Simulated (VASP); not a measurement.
Set up this calculation in VASP 6.6.1, as the native input.

| Quantity | Value |
| --- | --- |
| Task | single point |
| Functional | r2SCAN |
| Potentials or basis | VASP PAW PBE potentials, release 64 (Ti_sv, Al) |
| Cutoff | 520 eV |
| k mesh | 24 × 24 × 14 |
| Occupations | gaussian, width 0.15 eV |
| Spin | no spin polarisation |
| Dipole correction | no |
| Further INCAR settings | ALGO = Normal; EDIFF = 1e-07; NBANDS = 14 |

Crystal: TiAl.

```
Ti Al
1.0
     2.86860    0.00000    0.00000
    -1.43430    2.48428    0.00000
     0.00000    0.00000    4.72654
Ti Al
1 1
Direct
  0.00000 0.00000 0.00000
  0.33333 0.66667 0.50000
```

This cell differs from its parent crystal: strain +0.0200 x Voigt [0, 0, 1, 0, 0, 0].

These files were run (other wordings do the same):

POSCAR

```
TiAl
1.0
    2.8685970543      0.0000000000      0.0000000000
   -1.4342985271      2.4842779222      0.0000000000
    0.0000000000      0.0000000000      4.7265449162
Ti Al
1 1
Direct
    0.0000000000      0.0000000000      0.0000000000
    0.3333333333      0.6666666667      0.5000000000
```

INCAR.step1

```
SYSTEM = TiAl
PREC = Accurate
ENCUT = 520
ISMEAR = 0
SIGMA = 0.15
LREAL = .FALSE.
LASPH = .TRUE.
NELM = 60
NBANDS = 14
GGA = PE
ALGO = Normal
EDIFF = 1E-4
LWAVE = .TRUE.
LCHARG = .FALSE.
```

INCAR.step2

```
SYSTEM = TiAl
PREC = Accurate
ENCUT = 520
EDIFF = 1E-7
ISMEAR = 0
SIGMA = 0.15
LREAL = .FALSE.
LASPH = .TRUE.
NELM = 60
ALGO = Normal
ISIF = 2
LWAVE = .FALSE.
LCHARG = .FALSE.
METAGGA = R2SCAN
LMIXTAU = .TRUE.
NBANDS = 14
ISTART = 1
```

KPOINTS

```
regular mesh
0
G
  24 24 14
  0 0 0
```

Potentials or basis: VASP PAW PBE potentials, release 64 (Ti_sv, Al).

The run is started by

```console
$ cat potpaw_PBE.64/Ti_sv/POTCAR potpaw_PBE.64/Al/POTCAR > POTCAR
$ cp INCAR.step1 INCAR
$ mpirun -np 1 vasp_std > vasp.out
$ cp INCAR.step2 INCAR
$ mpirun -np 1 vasp_std > vasp.out
```

It gave:

```json
{
 "Pressure": "-2.3 GPa",
 "Band gap on the k mesh": "zero (an odd number of electrons rules out a gap without spin polarisation)"
}
```

Caveat: the cell differs from its parent crystal (strain +0.0200 x Voigt [0, 0, 1, 0, 0, 0]); the PAW data sets were made with another functional, which shifts forces and pressure a little.

Run time: 12 min on 1 thread of Intel Xeon 8259CL (shared host), peak memory 0.36 GiB.
